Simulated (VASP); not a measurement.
Write the native input for VASP 6.6.1 that does the following.

```
Task                   : single point
Functional             : PBE
Potentials or basis    : VASP PAW PBE potentials, release 64 (Pb_d, S)
Cutoff                 : 500 eV
k mesh                 : 6 × 6 × 6
Occupations            : fermi-dirac, width 0.02 eV
Spin                   : no spin polarisation
Dipole correction      : no
Further INCAR settings : ALGO = Normal; EDIFF = 1e-06; NBANDS = 20
```

The structure of PbS2 lies in POSCAR:

```
PbS2
1.0
    1.9156248482      1.1059865218      5.4056713801
   -1.9156248482      1.1059865218      5.4056713801
    0.0000000000     -2.2119730435      5.4056713801
Pb S
1 2
Direct
   -0.0012367131     -0.0012367131     -0.0012367131
    0.4378043364      0.4378043364      0.4378043364
    0.2300990435      0.2300990435      0.2300990435
```

One way to write it, as run:

INCAR

```
SYSTEM = PbS2
ALGO = Normal ; EDIFF = 1E-6
ENCUT = 500 ; GGA = PE
GGA_COMPAT = .FALSE. ; ISIF = 2
ISMEAR = -1 ; LASPH = .TRUE.
LCHARG = .FALSE. ; LREAL = .FALSE.
LWAVE = .FALSE. ; NBANDS = 20
NELM = 120 ; PREC = Accurate
SIGMA = 0.02
```

KPOINTS

```
k-points
0
G
  6 6 6
  0 0 0
```

Potentials or basis: VASP PAW PBE potentials, release 64 (Pb_d, S).

Launch:

```console
$ cat potpaw_PBE.64/Pb_d/POTCAR potpaw_PBE.64/S/POTCAR > POTCAR
$ mpirun -np 1 vasp_std > vasp.out
```

Results of the run:

```
Pressure               : 2.4 GPa
Largest force          : 0.195 eV/Å
Band gap on the k mesh : zero (bands 13 and 14 overlap by 1.11 eV)
```

Caveat: spin-orbit coupling is left out, which moves the levels of the heavy elements.

It took 120 s on 1 thread of Intel Xeon 8481C (shared host), peak memory 0.31 GiB.
